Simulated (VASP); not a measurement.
## CdSe: single point with LDA

Crystal: CdSe.

```
Cd Se
1.0
     4.22708    0.00000    0.00000
    -2.11354    3.66076    0.00000
     0.00000    0.00000    7.04520
Cd Se
2 2
Direct
  0.33333 0.66667 0.00243
  0.66667 0.33333 0.50243
  0.33333 0.66667 0.37357
  0.66667 0.33333 0.87357
```

```
Program                : VASP 6.6.1
Task                   : single point
Functional             : LDA
Potentials or basis    : VASP PAW LDA potentials, release 64 (Cd, Se)
Cutoff                 : 500 eV
k mesh                 : 9 × 9 × 4
Occupations            : gaussian, width 0.01 eV
Spin                   : no spin polarisation
Dipole correction      : no
Further INCAR settings : ALGO = Normal; EDIFF = 1e-06; NBANDS = 26
```

```
Pressure               : 0.2 GPa
Largest force          : 0.004 eV/Å
Band gap on the k mesh : 0.44 eV
```

Forces on the atoms (eV/Å):
```
Cd   0.000  0.000  0.004
Cd   0.000  0.000  0.004
Se   0.000  0.000 -0.004
Se   0.000  0.000 -0.004
```

Stress tensor (GPa, compression positive):
```
 0.48  0.00  0.00
 0.00  0.48  0.00
 0.00  0.00 -0.50
```

Levels at points of the mesh, in eV from the valence-band top:
```csv
k point,band 15,band 16,band 17,band 18,band 19,band 20,band 21,band 22
"(0.00, 0.00, 0.00)",-0.80,-0.15,0.00,0.00,0.44,2.16,5.78,5.78
"(0.00, 0.00, 0.50)",-0.42,-0.42,-0.42,-0.42,2.26,2.26,5.65,5.65
```

It took 2 min on 1 thread of Intel Xeon 8259CL (shared host), peak memory 0.2 GiB.

Caveat: semilocal functionals underestimate gaps, and a narrow one can read as zero.
